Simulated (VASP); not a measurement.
# CoRu2 (Fd-3m) in VASP: notebook

The runs below take CoRu2 through single point, with r2SCAN.

Program: VASP 6.6.1. These are calculated values, not measurements. Logs are shortened: lines on timing, memory, paths and dates and some standing lists are left out, and cuts for length are marked.

## (1) The cell of the first run

It takes space group Fd-3m (No. 227, cubic). The conventional cell has a = 9.864 Å, b = 9.864 Å, c = 9.864 Å, α = 90.00°, β = 90.00°, γ = 90.00°. Within 2.8 Å of Co (site symmetry -43m) lie 4 Ru at 2.14 Å. Ru (site symmetry -3m) has 2 Co at 2.14 Å within 2.8 Å.

## (2) Single point, r2SCAN

POSCAR

```
CoRu2
1.0
    0.0000000000      4.9321697765      4.9321697765
    4.9321697765      0.0000000000      4.9321697765
    4.9321697765      4.9321697765      0.0000000000
Co Ru
2 4
Direct
    0.5000000000      0.5000000000      0.5000000000
    0.7500000000      0.7500000000      0.7500000000
    0.6250000000      0.6250000000      0.6250000000
    0.1250000000      0.6250000000      0.6250000000
    0.6250000000      0.6250000000      0.1250000000
    0.6250000000      0.1250000000      0.6250000000
```

INCAR.step1

```
PREC     = Accurate       # precision mode
ENCUT    = 660            # plane-wave cutoff, eV
ISMEAR   = 0              # smearing method
SIGMA    = 0.1            # smearing width, eV
LREAL    = F              # projectors in reciprocal space
LASPH    = T              # aspherical terms in the spheres
NELM     = 120            # most SCF steps
NBANDS   = 46             # bands
GGA      = PE             # functional
ALGO     = Normal         # electronic algorithm
EDIFF    = 1E-5           # SCF threshold, eV
LWAVE    = T              # write WAVECAR
LCHARG   = F              # write CHGCAR
GGA_COMPAT= F
```

INCAR.step2

```
PREC     = Accurate       # precision mode
ENCUT    = 660            # plane-wave cutoff, eV
EDIFF    = 1E-6           # SCF threshold, eV
ISMEAR   = 0              # smearing method
SIGMA    = 0.1            # smearing width, eV
LREAL    = F              # projectors in reciprocal space
LASPH    = T              # aspherical terms in the spheres
NELM     = 120            # most SCF steps
ALGO     = Normal         # electronic algorithm
ISIF     = 2              # what is computed and relaxed
LWAVE    = F              # write WAVECAR
LCHARG   = F              # write CHGCAR
METAGGA  = R2SCAN         # meta-GGA
LMIXTAU  = T            
NBANDS   = 46             # bands
ISTART   = 1            
GGA_COMPAT= F
```

KPOINTS

```
regular mesh
0
Gamma
  4 4 4
```

Potentials or basis: VASP PAW PBE potentials, release 64 (Co, Ru_pv).

Launch:

```sh
> cat potpaw_PBE.64/Co/POTCAR potpaw_PBE.64/Ru_pv/POTCAR > POTCAR
> cp INCAR.step1 INCAR
> mpirun -np 1 vasp_std > vasp.out
> cp INCAR.step2 INCAR
> mpirun -np 1 vasp_std > vasp.out
```

OUTCAR:

```text
PREC = Accurate
   ENCUT = 660
   EDIFF = 1E-6
   ISMEAR = 0
   LREAL = F
   LASPH = T
   NELM = 120
   ISIF = 2
   METAGGA = R2SCAN
   ISTART = 1

 ion  position               nearest neighbor table
   1  0.500  0.500  0.500-   3 2.14   4 2.14   5 2.14   6 2.14
   2  0.750  0.750  0.750-   3 2.14   4 2.14   5 2.14   6 2.14
   3  0.625  0.625  0.625-   1 2.14   2 2.14
   4  0.125  0.625  0.625-   1 2.14   2 2.14
   5  0.625  0.625  0.125-   1 2.14   2 2.14
   6  0.625  0.125  0.625-   1 2.14   2 2.14

  LATTYP: Found a face centered cubic cell.
 ALAT       =     9.8643395530

  Lattice vectors:

 A1 = (   0.0000000000,   4.9321697765,   4.9321697765)
 A2 = (   4.9321697765,   0.0000000000,   4.9321697765)
 A3 = (   4.9321697765,   4.9321697765,   0.0000000000)

Analysis of symmetry for initial positions (statically):
=====================================================================
 Subroutine PRICEL returns:
 Original cell was already a primitive cell.

 Routine SETGRP: Setting up the symmetry group for a
 face centered cubic supercell.

 Subroutine GETGRP returns: Found 48 space group operations
 (whereof 24 operations were pure point group operations)
 out of a pool of 48 trial point group operations.

The static configuration has the point symmetry T_d .
 The point group associated with its full space group is O_h .

Analysis of symmetry for dynamics (positions and initial velocities):
=====================================================================
 Subroutine PRICEL returns:
 Original cell was already a primitive cell.

 Routine SETGRP: Setting up the symmetry group for a
 face centered cubic supercell.

 Subroutine GETGRP returns: Found 48 space group operations
 (whereof 24 operations were pure point group operations)
 out of a pool of 48 trial point group operations.

The dynamic configuration has the point symmetry T_d .
 The point group associated with its full space group is O_h .

 Subroutine INISYM returns: Found 48 space group operations
 (whereof 24 operations are pure point group operations),
 and found     1 'primitive' translations

----------------------------------------------------------------------------------------

                                     Primitive cell

  volume of cell :     239.9629

  direct lattice vectors                    reciprocal lattice vectors
     0.000000000  4.932169777  4.932169777    -0.101375261  0.101375261  0.101375261
     4.932169777  0.000000000  4.932169777     0.101375261 -0.101375261  0.101375261
     4.932169777  4.932169777  0.000000000     0.101375261  0.101375261 -0.101375261

  length of vectors
     6.975141390  6.975141390  6.975141390     0.175587103  0.175587103  0.175587103

  position of ions in fractional coordinates (direct lattice)
     0.500000000  0.500000000  0.500000000
     0.750000000  0.750000000  0.750000000
     0.625000000  0.625000000  0.625000000
     0.125000000  0.625000000  0.625000000
     0.625000000  0.625000000  0.125000000
     0.625000000  0.125000000  0.625000000

  ion indices of the primitive-cell ions
   primitive index   ion index
                 1           1
                 2           2
                 3           3
                 4           4
                 5           5
                 6           6

----------------------------------------------------------------------------------------

 KPOINTS: regular mesh

Automatic generation of k-mesh.
 Grid dimensions read from file:
 generate k-points for:    4    4    4

 Generating k-lattice:

  Cartesian coordinates                     Fractional coordinates (reciprocal lattice)
    -0.025343815  0.025343815  0.025343815     0.250000000  0.000000000  0.000000000
     0.025343815 -0.025343815  0.025343815     0.000000000  0.250000000  0.000000000
     0.025343815  0.025343815 -0.025343815     0.000000000  0.000000000  0.250000000

  Length of vectors
     0.043896776  0.043896776  0.043896776

  Shift w.r.t. Gamma in fractional coordinates (k-lattice)
     0.000000000  0.000000000  0.000000000

 Subroutine IBZKPT returns following result:
 ===========================================

 Found      8 irreducible k-points:

 Following reciprocal coordinates:
            Coordinates               Weight
  0.000000  0.000000  0.000000      1.000000
  0.250000  0.000000  0.000000      8.000000
  0.500000  0.000000  0.000000      4.000000
  0.250000  0.250000  0.000000      6.000000
  0.500000  0.250000  0.000000     24.000000
 -0.250000  0.250000  0.000000     12.000000
  0.500000  0.500000  0.000000      3.000000
 -0.250000  0.500000  0.250000      6.000000
   k-points           NKPTS =      8   k-points in BZ     NKDIM =      8   number of bands    NBANDS=     46
   number of dos      NEDOS =    301   number of ions     NIONS =      6
   total plane-waves  NPLWV = 216000
   dimension x,y,z NGX =    60 NGY =   60 NGZ =   60
   dimension x,y,z NGXF=   120 NGYF=  120 NGZF=  120
   ions per type =               2   4
   NGX,Y,Z   is equivalent  to a cutoff of  14.30, 14.30, 14.30 a.u.
   NGXF,Y,Z  is equivalent  to a cutoff of  28.60, 28.60, 28.60 a.u.
 SYSTEM =  unknown system
   PREC   = accura    normal or accurate (medium, high low for compatibility)
   ISTART =      1    job   : 0-new  1-cont  2-samecut
   ICHARG =      0    charge: 1-file 2-atom 10-const
   ISPIN  =      1    spin polarized calculation?
   LNONCOLLINEAR =      F non collinear calculations
   LSORBIT =      F    spin-orbit coupling
   LASPH  =      T    aspherical Exc in radial PAW
   ENCUT  =  660.0 eV  48.51 Ry    6.96 a.u.  14.61 14.61 14.61*2*pi/ulx,y,z
   NELM   =    120;   NELMIN=  2; NELMDL=  0     # of ELM steps
   EDIFF  = 0.1E-05   stopping-criterion for ELM
   LREAL  =      F    real-space projection
   EDIFFG = 0.1E-04   stopping-criterion for IOM
   NSW    =      0    number of steps for IOM
   IBRION =     -1    ionic relax: 0-MD 1-quasi-New 2-CG
   NFREE  =      0    steps in history (QN), initial steepest desc. (CG)
   ISIF   =      2    stress and relaxation
   ISYM   =      2    0-nonsym 1-usesym 2-fastsym
   POTIM  = 0.5000    time-step for ionic-motion
   TEBEG  =    0.0;   TEEND  =   0.0 temperature during run
   PSTRESS=    0.0 pullay stress
   NELECT =      74.0000    total number of electrons
   NUPDOWN=      -1.0000    fix difference up-down
   EMIN   =  10.00;   EMAX   =-10.00  energy-range for DOS
   EFERMI =   0.00;   METHOD = LEGACY
   ISMEAR =     0;   SIGMA  =   0.10  broadening in eV -4-tet -1-fermi 0-gaus
   EFERMI_NEDOS =   21; number of points for ismear=-14 and -15
   IALGO  =     38    algorithm
   IMIX   =      4    mixing-type and parameters
     AMIX     =   0.40;   BMIX     =  1.00
     AMIX_MAG =   1.60;   BMIX_MAG =  1.00
  volume/ion in A,a.u.               =      39.99       269.89
  Fermi-wavevector in a.u.,A,eV,Ry     =   1.106040  2.090112 16.644331  1.223324
  Thomas-Fermi vector in A             =   2.242535
   LORBIT       =      0    0 simple, 1 ext, 2 COOP (PROOUT), +10 PAW based schemes
   METAGGA = R2SCAN    functional components
   LHFCALC =     F    Hartree Fock is set to
   AEXX    =    0.0000 exact exchange contribution
   IVDW    =     0    specifies the selected vdW correction
   LEPSILON=     F    determine dielectric tensor
   LRPA    =     F    only Hartree local field effects (RPA)
 non-spin polarized calculation
 Gauss-broadening in eV      SIGMA  =   0.10
  energy-cutoff  :      660.00
  volume of cell :      239.96
 maximum number of plane-waves:      9272
 NGX is ok and might be reduce to    60

 number of electron      74.0000008 magnetization

 Free energy of the ion-electron system (eV)
  ---------------------------------------------------
  ext. energy  EPLUGINS =         0.00000000
  ---------------------------------------------------
  free energy    TOTEN  =      -106.33952417 eV

  energy without entropy =     -106.24114609  energy(sigma->0) =     -106.29033513

 E-fermi :   0.2194     XC(G=0):  -7.3894

 val. band max:        0.2171027346   @ k =   0.5000   0.0000   0.0000
 cond. band min:       0.2716300829   @ k =  -0.2500   0.2500   0.0000
 fundamental gap:      0.0545273482
 Fermi energy:         0.2194162286

 k-point     1 :       0.0000    0.0000    0.0000
  band No.  band energies     occupation
      1     -43.7028      2.00000
      2     -43.6418      2.00000
      3     -43.6418      2.00000
      4     -43.6418      2.00000
      5     -42.7494      2.00000
      6     -42.7494      2.00000
[... 38 lines left out ...]
     45       2.7822      0.00000
     46       2.7822      0.00000

 k-point     2 :       0.2500    0.0000    0.0000
  band No.  band energies     occupation
      1     -43.6965      2.00000
      2     -43.6482      2.00000
      3     -43.6418      2.00000
      4     -43.6418      2.00000
      5     -42.7484      2.00000
      6     -42.7484      2.00000
[... 38 lines left out ...]
     45       1.9132      0.00000
     46       2.9904      0.00000

 k-point     3 :       0.5000    0.0000    0.0000
  band No.  band energies     occupation
      1     -43.6876      2.00000
      2     -43.6571      2.00000
      3     -43.6418      2.00000
      4     -43.6418      2.00000
      5     -42.7477      2.00000
      6     -42.7477      2.00000
[... 38 lines left out ...]
     45       1.5199      0.00000
     46       3.1947      0.00000

 k-point     4 :       0.2500    0.2500    0.0000
  band No.  band energies     occupation
      1     -43.6939      2.00000
      2     -43.6508      2.00000
      3     -43.6418      2.00000
      4     -43.6418      2.00000
      5     -42.7488      2.00000
      6     -42.7462      2.00000
[... 38 lines left out ...]
     45       2.2319      0.00000
     46       2.2319      0.00000

 k-point     5 :       0.5000    0.2500    0.0000
  band No.  band energies     occupation
      1     -43.6832      2.00000
      2     -43.6616      2.00000
      3     -43.6418      2.00000
      4     -43.6418      2.00000
      5     -42.7476      2.00000
      6     -42.7458      2.00000
[... 38 lines left out ...]
     45       1.7795      0.00000
     46       2.4244      0.00000

 k-point     6 :      -0.2500    0.2500    0.0000
  band No.  band energies     occupation
      1     -43.6876      2.00000
      2     -43.6571      2.00000
      3     -43.6418      2.00000
      4     -43.6418      2.00000
      5     -42.7475      2.00000
      6     -42.7468      2.00000
[... 38 lines left out ...]
     45       1.8067      0.00000
     46       2.8525      0.00000

 k-point     7 :       0.5000    0.5000    0.0000
  band No.  band energies     occupation
      1     -43.6724      2.00000
      2     -43.6724      2.00000
      3     -43.6418      2.00000
      4     -43.6418      2.00000
      5     -42.7471      2.00000
      6     -42.7471      2.00000
[... 38 lines left out ...]
     45       1.9495      0.00000
     46       1.9495      0.00000

 k-point     8 :      -0.2500    0.5000    0.2500
  band No.  band energies     occupation
      1     -43.6724      2.00000
      2     -43.6724      2.00000
      3     -43.6418      2.00000
      4     -43.6418      2.00000
      5     -42.7467      2.00000
      6     -42.7467      2.00000
[... 38 lines left out ...]
     45       1.9528      0.00000
     46       1.9528      0.00000

------------------------ aborting loop because EDIFF is reached ----------------------------------------

  FORCE on cell =-STRESS in cart. coord.  units (eV):
  Direction    XX          YY          ZZ          XY          YZ          ZX
  --------------------------------------------------------------------------------------
  -------------------------------------------------------------------------------------
  Total        0.6936450      0.6936450      0.6936450     -0.0000000     -0.0000000      0.0000000
  in kB        4.6313091      4.6313091      4.6313091     -0.0000000     -0.0000000      0.0000000
  external PRESSURE =       4.6313091 kB  Pullay stress =       0.0000000 kB

 VOLUME and BASIS-vectors are now :
 -----------------------------------------------------------------------------
  energy-cutoff  :      660.00
  volume of cell :      239.96
      direct lattice vectors                 reciprocal lattice vectors
     0.000000000  4.932169777  4.932169777    -0.101375261  0.101375261  0.101375261
     4.932169777  0.000000000  4.932169777     0.101375261 -0.101375261  0.101375261
     4.932169777  4.932169777  0.000000000     0.101375261  0.101375261 -0.101375261

 POSITION                                       TOTAL-FORCE (eV/Angst)
 -----------------------------------------------------------------------------------
      4.93217      4.93217      4.93217        -0.000000     -0.000000     -0.000000
      7.39825      7.39825      7.39825         0.000000      0.000000      0.000000
      6.16521      6.16521      6.16521        -0.000000     -0.000000     -0.000000
      6.16521      3.69913      3.69913        -0.000000     -0.000000     -0.000000
      3.69913      3.69913      6.16521        -0.000000     -0.000000     -0.000000
      3.69913      6.16521      3.69913        -0.000000     -0.000000     -0.000000
 -----------------------------------------------------------------------------------
    total drift:                               -0.000000     -0.000000      0.000000

  FREE ENERGIE OF THE ION-ELECTRON SYSTEM (eV)
  ---------------------------------------------------
  free  energy   TOTEN  =      -106.3395241658 eV

  energy  without entropy=     -106.2411460892  energy(sigma->0) =     -106.29033513
```

Wall time 17 min (1 thread of Oxide Virtual Turin-like, shared host); peak memory 0.54 GiB.

Results:

```
Free energy            : -106.3395 eV
Pressure               : 0.5 GPa
Band gap on the k mesh : zero (bands 37 and 38 overlap by 0.37 eV)
```

Levels at points of the mesh, in eV from the Fermi level:
```csv
k point,band 33,band 34,band 35,band 36,band 37,band 38,band 39,band 40,band 41,band 42
"(0.00, 0.00, 0.00)",-0.37,-0.26,-0.16,-0.16,0.27,0.27,0.27,1.26,1.26,1.26
"(0.50, 0.00, 0.00)",-0.21,-0.10,-0.10,-0.09,-0.09,0.00,0.27,0.31,0.87,0.87
"(0.50, 0.50, 0.00)",-0.16,-0.16,-0.11,-0.11,-0.10,-0.10,0.27,0.27,0.77,0.77
```

Caveat: the PAW data sets were made with another functional, which shifts forces and pressure a little; the run has no spin polarisation. Spin polarisation is off, so any magnetic state and its effect on volume and gap are missing.

## (3) Single point, r2SCAN, collinear spin, ferromagnetic start

This run uses another cell than the first one, of 16.15 Å³/atom.

Changes to POSCAR since step 2:

```diff
@@ -2,5 +2,5 @@
 1.0
-    0.0000000000      4.9321697765      4.9321697765
-    4.9321697765      0.0000000000      4.9321697765
-    4.9321697765      4.9321697765      0.0000000000
+    0.0000000000      3.6456957179      3.6456957179
+    3.6456957179      0.0000000000      3.6456957179
+    3.6456957179      3.6456957179      0.0000000000
 Co Ru
```

INCAR.step1

```
SYSTEM = CoRu2
ALGO     = Normal         ! electronic algorithm
EDIFF    = 1E-5           ! SCF threshold, eV
ENCUT    = 660            ! plane-wave cutoff, eV
GGA      = PE             ! functional
GGA_COMPAT= .FALSE.      
ISMEAR   = 0              ! smearing method
ISPIN    = 2              ! spin polarisation
LASPH    = .TRUE.         ! aspherical terms in the spheres
LCHARG   = .FALSE.        ! write CHGCAR
LMAXMIX  = 4              ! l up to which the mixer works
LREAL    = .FALSE.        ! projectors in reciprocal space
LWAVE    = .TRUE.         ! write WAVECAR
MAGMOM   = 3 3 0 0 0 0    ! initial moments
NBANDS   = 50             ! bands
NELM     = 200            ! most SCF steps
PREC     = Accurate       ! precision mode
SIGMA    = 0.1            ! smearing width, eV
```

INCAR.step2

```
SYSTEM = CoRu2
ALGO     = Normal         ! electronic algorithm
EDIFF    = 1E-6           ! SCF threshold, eV
ENCUT    = 660            ! plane-wave cutoff, eV
GGA_COMPAT= .FALSE.      
ISIF     = 2              ! what is computed and relaxed
ISMEAR   = 0              ! smearing method
ISPIN    = 2              ! spin polarisation
ISTART   = 1            
LASPH    = .TRUE.         ! aspherical terms in the spheres
LCHARG   = .FALSE.        ! write CHGCAR
LMAXMIX  = 4              ! l up to which the mixer works
LMIXTAU  = .TRUE.       
LORBIT   = 11             ! projections on sites
LREAL    = .FALSE.        ! projectors in reciprocal space
LWAVE    = .FALSE.        ! write WAVECAR
MAGMOM   = 3 3 0 0 0 0    ! initial moments
METAGGA  = R2SCAN         ! meta-GGA
NBANDS   = 50             ! bands
NELM     = 200            ! most SCF steps
PREC     = Accurate       ! precision mode
SIGMA    = 0.1            ! smearing width, eV
```

KPOINTS

```
k-points
0
G
  4 4 4
  0 0 0
```

Potentials or basis: VASP PAW PBE potentials, release 64 (Co, Ru_pv).

Launch:

```sh
> cat potpaw_PBE.64/Co/POTCAR potpaw_PBE.64/Ru_pv/POTCAR > POTCAR
> cp INCAR.step1 INCAR
> mpirun -np 1 vasp_std > vasp.out
> cp INCAR.step2 INCAR
> mpirun -np 1 vasp_std > vasp.out
```

It took 14 min on 1 thread of Oxide Virtual Turin-like, shared host; peak memory 0.43 GiB.

Results (log left out):

```yaml
Free_energy: -46.1046 eV
Pressure: 264.5 GPa
Band_gap_on_the_k_mesh: zero (filled and empty bands overlap)
Net_moment: 0.00 μB per cell
```

Levels at points of the mesh, in eV from the Fermi level:
Spin up:
```csv
k point,band 35,band 36,band 37,band 38,band 39,band 40
"(0.00, 0.00, 0.00)",-1.11,0.83,0.83,0.83,2.72,2.72
"(0.50, 0.00, 0.00)",-0.92,-0.05,0.40,0.40,0.81,1.02
"(0.50, 0.50, 0.00)",-0.92,-0.92,-0.26,-0.26,1.28,1.28
```
Spin down:
| k point | band 35 | band 36 | band 37 | band 38 | band 39 | band 40 |
| --- | --- | --- | --- | --- | --- | --- |
| (0.00, 0.00, 0.00) | -1.11 | 0.83 | 0.83 | 0.83 | 2.72 | 2.72 |
| (0.50, 0.00, 0.00) | -0.92 | -0.05 | 0.40 | 0.40 | 0.81 | 1.02 |
| (0.50, 0.50, 0.00) | -0.92 | -0.92 | -0.26 | -0.26 | 1.28 | 1.28 |

Caveat: the k points lie up to 0.37 Å⁻¹ apart, too coarse for converged energies and pressures of a metal; atoms lie so close that the PAW spheres overlap strongly, which falsifies energies and pressures; the moments typed at the start vanished in this run; the PAW data sets were made with another functional, which shifts forces and pressure a little.

The gap in the log of VASP goes by the Fermi energy; the results here count the filled bands.